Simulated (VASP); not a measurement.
# Sb2TeO4 (Cmmm) in VASP: a series of runs

Runs on Sb2TeO4. Level: PBE. Tasks: relaxation of cell and atoms, single point.

All numbers are computed with VASP 6.6.1; they aren't measurements. Logs are shortened: lines on timing, memory, paths and dates and some standing lists are left out, and cuts for length are marked.

### 1 The cell of the first run

Symmetry: Cmmm, No. 65, orthorhombic system. Conventional cell: a = 7.015 Å, b = 9.915 Å, c = 3.498 Å, α = 90.00°, β = 90.00°, γ = 90.00°. Sb (site symmetry 2/m) has 6 O at 2.48 Å within 3.3 Å. Te (site symmetry mmm) has 6 O at 2.41 to 2.43 Å within 3.2 Å. O (site symmetry 2mm) has 2 Te at 2.43 Å and 2 Sb at 2.48 Å within 3.2 Å. O (site symmetry m2m) has 1 Te at 2.41 Å and 4 Sb at 2.48 Å within 3.2 Å.

The cell was generated, and may not be a known phase.

### 2 Relaxation of cell and atoms, PBE

The input, INCAR:

```
SYSTEM = Sb2TeO4
PREC     = Accurate       ! precision mode
ENCUT    = 600            ! plane-wave cutoff, eV
EDIFF    = 1E-7           ! SCF threshold, eV
ISMEAR   = 0              ! smearing method
SIGMA    = 0.15           ! smearing width, eV
LREAL    = .False.        ! projectors in reciprocal space
LASPH    = .True.         ! aspherical terms in the spheres
NELM     = 120            ! most SCF steps
ALGO     = Normal         ! electronic algorithm
ISIF     = 3              ! what is computed and relaxed
LWAVE    = .False.        ! write WAVECAR
LCHARG   = .False.        ! write CHGCAR
GGA      = PE             ! functional
IBRION   = 2              ! ionic algorithm
NSW      = 36             ! ionic steps
EDIFFG   = -0.08          ! ionic threshold
GGA_COMPAT= .False.      
NELMIN   = 4
```

The input, KPOINTS:

```
Automatic mesh
0
Gamma
  2 2 3
  0 0 0
```

The input, POSCAR:

```
Sb2TeO4
1.0
    3.5076027500     -4.9576852100      0.0000000000
    3.5076027500      4.9576852100      0.0000000000
    0.0000000000      0.0000000000      3.4978645300
Sb Te O
2 1 4
Direct
    0.0000000000      0.5000000000      0.5000000000
    0.5000000000      0.0000000000      0.5000000000
    0.0000000000      0.0000000000      0.0000000000
    0.2397618100      0.2397618100      0.5000000000
    0.7602381900      0.7602381900      0.5000000000
    0.7565065000      0.2434935000      0.0000000000
    0.2434935000      0.7565065000      0.0000000000
```

Potentials or basis: VASP PAW PBE potentials, release 64 (Sb, Te, O).

Run with:

```bash
> cat potpaw_PBE.64/Sb/POTCAR potpaw_PBE.64/Te/POTCAR potpaw_PBE.64/O/POTCAR > POTCAR
> mpirun -np 1 vasp_std > vasp.out
```

OUTCAR:

```text
SYSTEM = Sb2TeO4
   PREC = Accurate
   ENCUT = 600
   EDIFF = 1E-7
   ISMEAR = 0
   LREAL = .False.
   LASPH = .True.
   NELM = 120
   ISIF = 3
   GGA = PE
   IBRION = 2
   NSW = 36
   EDIFFG = -0.08
   NELMIN = 4

 ion  position               nearest neighbor table
   1  0.000  0.500  0.500-   6 2.48   7 2.48   6 2.48   7 2.48   4 2.48   5 2.48   3 3.50   3 3.50
                             3 3.50   3 3.50   2 3.51   2 3.51
   2  0.500  0.000  0.500-   6 2.48   7 2.48   6 2.48   7 2.48   4 2.48   5 2.48   3 3.50   3 3.50
                             3 3.50   3 3.50   1 3.51   1 3.51
   3  0.000  0.000  0.000-   6 2.41   7 2.41   4 2.43   5 2.43   4 2.43   5 2.43   1 3.50   2 3.50
                             1 3.50   2 3.50   1 3.50   1 3.50   2 3.50   2 3.50
   4  0.240  0.240  0.500-   3 2.43   3 2.43   1 2.48   2 2.48
   5  0.760  0.760  0.500-   3 2.43   3 2.43   1 2.48   2 2.48
   6  0.757  0.243  0.000-   3 2.41   2 2.48   1 2.48   1 2.48   2 2.48
   7  0.243  0.757  0.000-   3 2.41   2 2.48   1 2.48   1 2.48   2 2.48

  LATTYP: Found a base centered orthorhombic cell.
 ALAT       =     7.0152055000
 B/A-ratio  =     1.4134112564
 C/A-ratio  =     0.4986118411

  Lattice vectors:

 A1 = (   3.5076027500,  -4.9576852100,   0.0000000000)
 A2 = (   3.5076027500,   4.9576852100,   0.0000000000)
 A3 = (   0.0000000000,   0.0000000000,   3.4978645300)

Analysis of symmetry for initial positions (statically):
=====================================================================
 Subroutine PRICEL returns:
 Original cell was already a primitive cell.

 Routine SETGRP: Setting up the symmetry group for a
 base centered orthorhombic supercell.

 Subroutine GETGRP returns: Found  8 space group operations
 (whereof  8 operations were pure point group operations)
 out of a pool of  8 trial point group operations.

The static configuration has the point symmetry D_2h.

Analysis of symmetry for dynamics (positions and initial velocities):
=====================================================================
 Subroutine PRICEL returns:
 Original cell was already a primitive cell.

 Routine SETGRP: Setting up the symmetry group for a
 base centered orthorhombic supercell.

 Subroutine GETGRP returns: Found  8 space group operations
 (whereof  8 operations were pure point group operations)
 out of a pool of  8 trial point group operations.

The dynamic configuration has the point symmetry D_2h.

 Subroutine INISYM returns: Found  8 space group operations
 (whereof  8 operations are pure point group operations),
 and found     1 'primitive' translations

----------------------------------------------------------------------------------------

                                     Primitive cell

  volume of cell :     121.6529

  direct lattice vectors                    reciprocal lattice vectors
     3.507602750 -4.957685210  0.000000000     0.142547499 -0.100853519  0.000000000
     3.507602750  4.957685210  0.000000000     0.142547499  0.100853519  0.000000000
     0.000000000  0.000000000  3.497864530     0.000000000  0.000000000  0.285888716

  length of vectors
     6.073048633  6.073048633  3.497864530     0.174617358  0.174617358  0.285888716

  position of ions in fractional coordinates (direct lattice)
     0.000000000  0.500000000  0.500000000
     0.500000000  0.000000000  0.500000000
     0.000000000  0.000000000  0.000000000
     0.239761810  0.239761810  0.500000000
     0.760238190  0.760238190  0.500000000
     0.756506500  0.243493500  0.000000000
     0.243493500  0.756506500  0.000000000

  ion indices of the primitive-cell ions
   primitive index   ion index
                 1           1
                 2           2
                 3           3
                 4           4
                 5           5
                 6           6
                 7           7

----------------------------------------------------------------------------------------

 KPOINTS: Automatic mesh

Automatic generation of k-mesh.
 Grid dimensions read from file:
 generate k-points for:    2    2    3

 Generating k-lattice:

  Cartesian coordinates                     Fractional coordinates (reciprocal lattice)
     0.071273750 -0.050426760  0.000000000     0.500000000  0.000000000  0.000000000
     0.071273750  0.050426760  0.000000000     0.000000000  0.500000000  0.000000000
     0.000000000  0.000000000  0.095296239     0.000000000  0.000000000  0.333333333

  Length of vectors
     0.087308679  0.087308679  0.095296239

  Shift w.r.t. Gamma in fractional coordinates (k-lattice)
     0.000000000  0.000000000  0.000000000

 Subroutine IBZKPT returns following result:
 ===========================================

 Found      6 irreducible k-points:

 Following reciprocal coordinates:
            Coordinates               Weight
  0.000000  0.000000  0.000000      1.000000
  0.500000  0.000000  0.000000      2.000000
  0.500000  0.500000  0.000000      1.000000
  0.000000  0.000000  0.333333      2.000000
  0.500000  0.000000  0.333333      4.000000
  0.500000  0.500000  0.333333      2.000000
   k-points           NKPTS =      6   k-points in BZ     NKDIM =      6   number of bands    NBANDS=     24
   number of dos      NEDOS =    301   number of ions     NIONS =      7
   total plane-waves  NPLWV =  70000
   dimension x,y,z NGX =    50 NGY =   50 NGZ =   28
   dimension x,y,z NGXF=   100 NGYF=  100 NGZF=   56
   ions per type =               2   1   4
   NGX,Y,Z   is equivalent  to a cutoff of  13.69, 13.69, 13.31 a.u.
   NGXF,Y,Z  is equivalent  to a cutoff of  27.37, 27.37, 26.62 a.u.
 SYSTEM =  Sb2TeO4
   PREC   = accura    normal or accurate (medium, high low for compatibility)
   ISTART =      0    job   : 0-new  1-cont  2-samecut
   ICHARG =      2    charge: 1-file 2-atom 10-const
   ISPIN  =      1    spin polarized calculation?
   LNONCOLLINEAR =      F non collinear calculations
   LSORBIT =      F    spin-orbit coupling
   LASPH  =      T    aspherical Exc in radial PAW
   ENCUT  =  600.0 eV  44.10 Ry    6.64 a.u.  12.13 12.13  6.99*2*pi/ulx,y,z
   NELM   =    120;   NELMIN=  4; NELMDL= -5     # of ELM steps
   EDIFF  = 0.1E-06   stopping-criterion for ELM
   LREAL  =      F    real-space projection
   EDIFFG = -.8E-01   stopping-criterion for IOM
   NSW    =     36    number of steps for IOM
   IBRION =      2    ionic relax: 0-MD 1-quasi-New 2-CG
   NFREE  =      1    steps in history (QN), initial steepest desc. (CG)
   ISIF   =      3    stress and relaxation
   ISYM   =      2    0-nonsym 1-usesym 2-fastsym
   POTIM  = 0.5000    time-step for ionic-motion
   TEBEG  =    0.0;   TEEND  =   0.0 temperature during run
   PSTRESS=    0.0 pullay stress
   NELECT =      40.0000    total number of electrons
   NUPDOWN=      -1.0000    fix difference up-down
   EMIN   =  10.00;   EMAX   =-10.00  energy-range for DOS
   EFERMI =   0.00;   METHOD = LEGACY
   ISMEAR =     0;   SIGMA  =   0.15  broadening in eV -4-tet -1-fermi 0-gaus
   EFERMI_NEDOS =   21; number of points for ismear=-14 and -15
   IALGO  =     38    algorithm
   IMIX   =      4    mixing-type and parameters
     AMIX     =   0.40;   BMIX     =  1.00
     AMIX_MAG =   1.60;   BMIX_MAG =  1.00
  volume/ion in A,a.u.               =      17.38       117.28
  Fermi-wavevector in a.u.,A,eV,Ry     =   1.129937  2.135270 17.371328  1.276757
  Thomas-Fermi vector in A             =   2.266632
   LORBIT       =      0    0 simple, 1 ext, 2 COOP (PROOUT), +10 PAW based schemes
   GGA     = PE    functional components
   LHFCALC =     F    Hartree Fock is set to
   AEXX    =    0.0000 exact exchange contribution
   IVDW    =     0    specifies the selected vdW correction
   LEPSILON=     F    determine dielectric tensor
   LRPA    =     F    only Hartree local field effects (RPA)
 conjugate gradient relaxation of ions
 non-spin polarized calculation
 Gauss-broadening in eV      SIGMA  =   0.15
  energy-cutoff  :      600.00
  volume of cell :      121.65
 maximum number of plane-waves:      4078
 NGX is ok and might be reduce to    50

--------------------------------------- Ionic step        1  -------------------------------------------

 number of electron      39.9999997 magnetization

 Free energy of the ion-electron system (eV)
  ---------------------------------------------------
  ext. energy  EPLUGINS =         0.00000000
  ---------------------------------------------------
  free energy    TOTEN  =       -34.50758896 eV

  energy without entropy =      -34.47625904  energy(sigma->0) =      -34.49192400

------------------------ aborting loop because EDIFF is reached ----------------------------------------

  FORCE on cell =-STRESS in cart. coord.  units (eV):
  Direction    XX          YY          ZZ          XY          YZ          ZX
  --------------------------------------------------------------------------------------
  -------------------------------------------------------------------------------------
  Total       -4.0653941     -2.5702760     -0.0461958      0.0000000      0.0000000      0.0000000
  in kB      -53.5415457    -33.8507275     -0.6084025      0.0000000      0.0000000      0.0000000
  external PRESSURE =     -29.3335586 kB  Pullay stress =       0.0000000 kB
[... 104 lines left out ...]
  FREE ENERGIE OF THE ION-ELECTRON SYSTEM (eV)
  ---------------------------------------------------
  free  energy   TOTEN  =       -34.7370237093 eV

  energy  without entropy=      -34.6975136590  energy(sigma->0) =      -34.71726868

 E-fermi :   7.2489     XC(G=0): -10.0030

 val. band max:        7.2336746833   @ k =   0.5000   0.0000   0.3333
 cond. band min:       7.8230612483   @ k =   0.0000   0.0000   0.3333
 fundamental gap:      0.5893865650
 Fermi energy:         7.2488610822

 k-point     1 :       0.0000    0.0000    0.0000
  band No.  band energies     occupation
      1     -13.1598      2.00000
      2     -12.1962      2.00000
      3     -11.7296      2.00000
      4     -11.6000      2.00000
      5      -4.2800      2.00000
      6      -3.9135      2.00000
[... 151 lines left out ...]
     23       9.3764      0.00000
     24       9.6426      0.00000

[... ionic steps 4 to 9 ...]

--------------------------------------- Ionic step       10  -------------------------------------------

 number of electron      39.9999999 magnetization

------------------------ aborting loop because EDIFF is reached ----------------------------------------

  FORCE on cell =-STRESS in cart. coord.  units (eV):
  Direction    XX          YY          ZZ          XY          YZ          ZX
  --------------------------------------------------------------------------------------
  -------------------------------------------------------------------------------------
  Total        0.2317098      0.2723368      0.1538956      0.0000000      0.0000000      0.0000000
  in kB        3.0763894      3.6157899      2.0432576      0.0000000      0.0000000      0.0000000
  external PRESSURE =       2.9118123 kB  Pullay stress =       0.0000000 kB
[... 67 lines left out ...]
  energy  without entropy=      -34.9514805465  energy(sigma->0) =      -34.96741385

--------------------------------------- Ionic step       12  -------------------------------------------

 number of electron      40.0000006 magnetization

 Free energy of the ion-electron system (eV)
  ---------------------------------------------------
  ext. energy  EPLUGINS =         0.00000000
  ---------------------------------------------------
  free energy    TOTEN  =       -34.98524652 eV

  energy without entropy =      -34.95378557  energy(sigma->0) =      -34.96951605

 E-fermi :   6.7469     XC(G=0):  -9.8051

 val. band max:        6.7411266674   @ k =   0.5000   0.0000   0.3333
 cond. band min:       7.2563368827   @ k =   0.0000   0.0000   0.3333
 fundamental gap:      0.5152102153
 Fermi energy:         6.7468750104

 k-point     1 :       0.0000    0.0000    0.0000
  band No.  band energies     occupation
      1     -13.3877      2.00000
      2     -12.3247      2.00000
      3     -12.0110      2.00000
      4     -12.0046      2.00000
      5      -4.5937      2.00000
      6      -4.1361      2.00000
[... 185 lines left out ...]
  FREE ENERGIE OF THE ION-ELECTRON SYSTEM (eV)
  ---------------------------------------------------
  free  energy   TOTEN  =       -34.9852465197 eV

  energy  without entropy=      -34.9537855703  energy(sigma->0) =      -34.96951605

 reached required accuracy - stopping structural energy minimisation
```

Run time: 6.3 min. Hardware: 1 thread of Intel Xeon 8481C, shared host; peak memory 0.27 GiB.

What came out:

* Free energy: -34.9852 eV
* Relaxed volume: 17.42 Å³/atom
* Relaxed cell: a = 5.914 Å, b = 5.914 Å, c = 3.680 Å, α = 90.00°, β = 90.00°, γ = 108.63°
* Space group after relaxing (to 0.1 Å): Cmmm (No. 65)
* Energy gained by relaxing: 68.2 meV/atom
* Ionic steps: 12
* Pressure after relaxing: -0.4 GPa
* Largest force after relaxing: 0.059 eV/Å
* Band gap on the k mesh: zero (bands 20 and 21 overlap by 1.57 eV)

Forces in eV/Å, atoms in the order of the input:
```
Sb   0.000  0.000  0.000
Sb   0.000  0.000  0.000
Te   0.000  0.000  0.000
O   -0.059  0.000  0.000
O    0.059  0.000  0.000
O    0.000 -0.020  0.000
O    0.000  0.020  0.000
```

Stress tensor (GPa, compression positive):
```
-0.42  0.00  0.00
 0.00 -0.28  0.00
 0.00  0.00 -0.52
```

The path:
| step | energy change (eV) | largest force (eV/Å) | pressure (GPa) | volume (Å³) |
| --- | --- | --- | --- | --- |
| 1 | 0.0000 | 1.4988 | -2.93 | 121.65 |
| 2 | -0.2244 | 0.8468 | 3.22 | 116.11 |
| 3 | -0.2294 | 0.7010 | 4.53 | 115.11 |
| 4 | -0.3951 | 0.3405 | 2.71 | 117.41 |
| 5 | -0.4490 | 0.1657 | 0.79 | 120.04 |
| 6 | -0.4512 | 0.1062 | 1.08 | 119.62 |
| 7 | -0.4644 | 0.1204 | -0.36 | 121.09 |
| 8 | -0.4646 | 0.1463 | -0.54 | 121.29 |
| 9 | -0.4712 | 0.1482 | -0.09 | 120.95 |
| 10 | -0.4730 | 0.1497 | 0.29 | 120.67 |
| 11 | -0.4758 | 0.1209 | 0.06 | 121.10 |
| 12 | -0.4777 | 0.0591 | -0.41 | 121.97 |

Final structure:
```
Sb Te O
1.0
     3.44975   -4.80387    0.00000
     3.44975    4.80387    0.00000
     0.00000    0.00000    3.67994
Sb Te O
2 1 4
Direct
  0.00000 0.50000 0.50000
  0.50000 0.00000 0.50000
  0.00000 0.00000 0.00000
  0.20544 0.20544 0.50000
  0.79456 0.79456 0.50000
  0.75643 0.24357 0.00000
  0.24357 0.75643 0.00000
```

Levels at points of the mesh, in eV from the Fermi level:
| k point | band 16 | band 17 | band 18 | band 19 | band 20 | band 21 | band 22 | band 23 | band 24 |
| --- | --- | --- | --- | --- | --- | --- | --- | --- | --- |
| (0.00, 0.00, 0.00) | -3.90 | -3.43 | -3.03 | -2.21 | -1.59 | -1.06 | 1.30 | 2.17 | 2.31 |
| (0.50, 0.00, 0.00) | -3.94 | -3.83 | -2.82 | -2.64 | -0.94 | 0.61 | 1.12 | 2.37 | 2.42 |
| (0.50, 0.50, 0.00) | -3.78 | -2.75 | -2.57 | -2.09 | -1.50 | -0.32 | 0.81 | 1.78 | 1.84 |

Caveat: the k points lie up to 0.57 Å⁻¹ apart in the final cell, too coarse for converged energies and pressures of a metal; spin-orbit coupling is left out, which moves the levels of the heavy elements; the relaxation stopped at a loose force limit of 0.08 eV/Å, so its end isn't a converged minimum.

(Continued in part 2 of 2.)

The gap in the log of VASP goes by the Fermi energy; the results here count the filled bands.